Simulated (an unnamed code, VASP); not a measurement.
One calculation of SnSe2, two programs

Contents of INCAR:

```
PREC = Accurate ; ENCUT = 500
EDIFF = 1E-6 ; ISMEAR = 0
SIGMA = 0.01 ; LREAL = F
LASPH = T ; NELM = 120
ALGO = Normal ; ISIF = 2
LWAVE = F ; LCHARG = F
GGA = PS ; NBANDS = 20
GGA_COMPAT = F
```

Contents of KPOINTS:

```
regular mesh
0
Gamma
  6 6 4
```

File POSCAR:

```
SnSe2
1.0
    3.8110000000      0.0000000000      0.0000000000
   -1.9055000000      3.3004228100      0.0000000000
    0.0000000000      0.0000000000      6.1360000000
Sn Se
1 2
Direct
    0.0000000000      0.0000000000      0.0000000000
    0.3333333333      0.6666666667      0.2490000000
    0.6666666667      0.3333333333      0.7510000000
```

Input for the unnamed code:

```yaml
crystal:
  lattice:
    - [3.811, 0.0, 0.0]
    - [-1.9055, 3.30042281, 0.0]
    - [0.0, 0.0, 6.136]
  atoms:
    - { symbol: Sn, position: [0.0, 0.0, 0.0] }
    - { symbol: Se, position: [0.3333333333333333, 0.6666666666666666, 0.249] }
    - { symbol: Se, position: [0.6666666666666666, 0.3333333333333333, 0.751] }
basis:
  ecutwfc: 550.0
kpoints:
  mp_grid:
    grid: [6, 6, 4]
hamiltonian:
  xc: pbesol
scf:
  occupations:
    method: fixed
output:
  eigenvalues: true
```

Alike in both runs: task single point; functional PBEsol; k mesh 6 × 6 × 4; no spin polarisation.

```csv
,VASP,unnamed code
version,VASP 6.6.1,unnamed code
potentials or method,"VASP PAW PBE potentials, release 64 (Sn_d, Se), cutoff 500 eV","plane waves, PAW"
occupations,"gaussian, width 0.01 eV",fixed
valence electrons in the cell,26,46
```

```csv
,VASP,unnamed code,unnamed code less VASP
gap on the k mesh at the Fermi level (eV),0.74,0.75,+0.009
```

VASP's potentials were made for PBE, not for PBEsol. VASP's potentials hold 26 valence electrons a cell and the unnamed code's 46, so a difference there can come from the potentials and not from the codes.
